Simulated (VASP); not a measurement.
Wanted: the native input for a VASP 6.6.1 run.

```
Task                               : single point
Functional                         : PBEsol-based global hybrid with 25 % exact exchange
Potentials or basis                : VASP PAW PBE potentials, release 64 (Ir)
Cutoff                             : 520 eV
k mesh                             : 6 × 6 × 6
Occupations                        : fermi-dirac, width 0.05 eV
Spin                               : no spin polarisation
Dipole correction                  : no
Grid for exact exchange (PRECFOCK) : Normal
Share of exact exchange            : 0.25
Further INCAR settings             : ALGO = Normal; EDIFF = 1e-07; NBANDS = 10
```

Crystal: Ir.

```
Ir
1.0
     0.00000    1.90046    1.90046
     1.90046    0.00000    1.90046
     1.90046    1.90046    0.00000
Ir
1
Direct
  0.00000 0.00000 0.00000
```

The input as run:

POSCAR

```
Ir
1.0
    0.0000000000      1.9004619586      1.9004619586
    1.9004619586      0.0000000000      1.9004619586
    1.9004619586      1.9004619586      0.0000000000
Ir
1
Direct
    0.0000000000      0.0000000000      0.0000000000
```

INCAR.step1

```
PREC = Accurate ; ENCUT = 520
EDIFF = 1E-5 ; ISMEAR = -1
SIGMA = 0.05 ; LREAL = F
LASPH = T ; NELM = 80
ALGO = Normal ; ISIF = 2
LWAVE = T ; LCHARG = F
GGA = PE ; NBANDS = 10
```

INCAR.step2

```
PREC = Accurate ; ENCUT = 520
EDIFF = 1E-7 ; ISMEAR = -1
SIGMA = 0.05 ; LREAL = F
LASPH = T ; NELM = 80
ALGO = Normal ; ISIF = 2
LWAVE = F ; LCHARG = F
GGA = PS ; LHFCALC = T
AEXX = 0.25 ; PRECFOCK = Normal
ISTART = 1 ; NBANDS = 10
```

KPOINTS

```
regular mesh
0
Gamma
  6 6 6
```

Potentials or basis: VASP PAW PBE potentials, release 64 (Ir).

Command:

```sh
$ cat potpaw_PBE.64/Ir/POTCAR > POTCAR
$ cp INCAR.step1 INCAR
$ mpirun -np 1 vasp_std > vasp.out
$ cp INCAR.step2 INCAR
$ mpirun -np 1 vasp_std > vasp.out
```

Results of the run:

| Item | Value |
| --- | --- |
| Pressure | 2.9 GPa |
| Band gap on the k mesh | zero (an odd number of electrons rules out a gap without spin polarisation) |

Caveat: the k points lie up to 0.48 Å⁻¹ apart, too coarse for converged energies and pressures of a metal; the PAW data sets were made with another functional, which shifts forces and pressure a little; spin-orbit coupling is left out, which moves the levels of the heavy elements.

Wall time 6.3 min on 1 thread of Intel(R) Xeon(R) Platinum 8488C (Sapphire Rapids), on a shared host, peak memory 0.14 GiB.
